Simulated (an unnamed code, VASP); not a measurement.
**Zr3AlN3: VASP beside the unnamed code**

File INCAR:

```
PREC     = Accurate       # precision mode
ENCUT    = 600            # plane-wave cutoff, eV
EDIFF    = 1E-6           # SCF threshold, eV
ISMEAR   = 0              # smearing method
SIGMA    = 0.1            # smearing width, eV
LREAL    = F              # projectors in reciprocal space
LASPH    = T              # aspherical terms in the spheres
NELM     = 200            # most SCF steps
ALGO     = Normal         # electronic algorithm
ISIF     = 2              # what is computed and relaxed
LWAVE    = F              # write WAVECAR
LCHARG   = F              # write CHGCAR
ISPIN    = 2              # spin polarisation
MAGMOM   = 1 1 1 0 0 0 0  # initial moments
LORBIT   = 11             # projections on sites
LMAXMIX  = 4              # l up to which the mixer works
GGA      = PE             # functional
NBANDS   = 40             # bands
GGA_COMPAT= F
```

File KPOINTS:

```
Automatic mesh
0
Gamma
  6 6 2
```

POSCAR

```
Zr3AlN3
1.0
    3.2650313687      0.0000000000      0.0000000000
    0.0000000000      3.2650313687      0.0000000000
    0.0000000000      0.0000000000      8.3760330827
Zr Al N
3 1 3
Direct
    0.5000000000      0.5000000000      0.2760926678
    0.5000000000      0.5000000000      0.7239073322
    0.0000000000      0.0000000000      0.0000000000
    0.0000000000      0.0000000000      0.5000000000
    0.0000000000      0.0000000000      0.2647519532
    0.0000000000      0.0000000000      0.7352480468
    0.5000000000      0.5000000000      0.0000000000
```

Input for the unnamed code:

```yaml
crystal:
  lattice:
    - [3.2650313687, 0.0, 0.0]
    - [0.0, 3.2650313687, 0.0]
    - [0.0, 0.0, 8.3760330827]
  atoms:
    - { symbol: Zr, position: [0.5, 0.5, 0.2760926678], spin: 1.0 }
    - { symbol: Zr, position: [0.5, 0.5, 0.7239073322], spin: 1.0 }
    - { symbol: Zr, position: [0.0, 0.0, 0.0], spin: 1.0 }
    - { symbol: Al, position: [0.0, 0.0, 0.5] }
    - { symbol: "N", position: [0.0, 0.0, 0.2647519532] }
    - { symbol: "N", position: [0.0, 0.0, 0.7352480468] }
    - { symbol: "N", position: [0.5, 0.5, 0.0] }
basis:
  ecutwfc: 420
kpoints:
  mp_grid: { grid: [6, 6, 2] }
hamiltonian:
  xc: pbe
scf:
  occupations: { method: gaussian, width: 0.1 }
  lower_state_search: "off"
output:
  forces: true
  stress: true
  eigenvalues: true
  populations: true
magnetization:
  spin_polarized: true
```

Change from the starting cell: species swapped into the Ca3BN3 type (P4/mmm, No. 123).

Alike in both runs: task single point; functional PBE; k mesh 6 × 6 × 2; occupations gaussian, width 0.1 eV; collinear spin.

|  | VASP | unnamed code |
| --- | --- | --- |
| version | VASP 6.6.1 | unnamed code |
| potentials or method | VASP PAW PBE potentials, release 64 (Zr_sv, Al, N) | scalar-relativistic, plane waves, PAW |
| plane-wave cutoff (eV) | 600 | 420 |
| valence electrons in the cell | 54 | 54 |

|  | VASP | unnamed code | unnamed code less VASP |
| --- | --- | --- | --- |
| gap on the k mesh at the Fermi level (eV) | none | none | - |
| pressure (GPa) | -0.1 | -0.2 | -0.08 |
| traceless stress, the component that is largest in VASP (GPa) | 0.59 | 0.66 | +0.073 |
| rms of the force components (eV/Å) | 0.034 | 0.032 | -0.0014 |
| net moment per atom (μB) | 0.00 | 0.00 | 0.000 |

Atom by atom the forces differ by 0.005 eV/Å (rms over components). A gap of «none» marks a metal or a gap that the smearing closes. The unnamed code's warnings: seeded moment not kept.

The k mesh is coarse, so the values compare programs but aren't converged.

How long it took:

- unnamed code: 14 s of wall time on 1 thread of an Arm Neoverse V2, started by `dft run input.yaml --threads 1 --pin off --max-ram 2560MiB --backend cpu --events-out ev --progress --plain --runs-dir out`.

Each run was timed once on a shared host, so it is rough. A run may also have computed things that aren't shown. The unnamed code was a development build.
